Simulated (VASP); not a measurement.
TiS2: single point with PBE+D3(BJ)

The system is TiS2, a slab with vacuum.

```xyz
6
Lattice="3.3063 0.0000 0.0000 -1.6532 2.8634 0.0000 0.0000 0.0000 23.5434" Properties=species:S:1:pos:R:3 pbc="T T T"
Ti    0.0000    0.0000    6.0156
Ti    0.0000    3.8178   12.3787
S     0.0000    1.9089    7.5179
S     0.0000    1.9089    4.5000
S     0.0000    1.9089   13.8942
S     0.0000    1.9089   10.8763
```

```
Program                : VASP 6.6.1
Task                   : single point
Functional             : PBE
Dispersion             : D3(BJ)
Potentials or basis    : VASP PAW PBE potentials, release 64 (Ti_sv, S)
Cutoff                 : 400 eV
k mesh                 : 9 × 9 × 1
Occupations            : gaussian, width 0.05 eV
Spin                   : no spin polarisation
Dipole correction      : yes
Further INCAR settings : ALGO = Normal; EDIFF = 1e-06; NBANDS = 33; NELMDL = -8
```

```json
{"Largest force": "0.007 eV/Å", "Band gap on the k mesh": "0.45 eV (least direct gap 0.80 eV)", "Dispersion energy per atom": "-0.322 eV"}
```

Forces on the atoms (eV/Å):
```
Ti   0.000  0.000 -0.002
Ti   0.000  0.000  0.002
S    0.000  0.000  0.007
S    0.000  0.000 -0.007
S    0.000  0.000  0.007
S    0.000  0.000 -0.007
```

Levels at points of the mesh, in eV from the valence-band top:
```tsv
k point	band 21	band 22	band 23	band 24	band 25	band 26	band 27	band 28
(0.00, 0.00, 0.00)	-0.46	-0.43	-0.43	-0.31	1.41	1.79	3.04	3.04
```

Wall time 4.5 min on 1 thread of Intel Xeon 8259CL, on a shared host, peak memory 0.31 GiB.
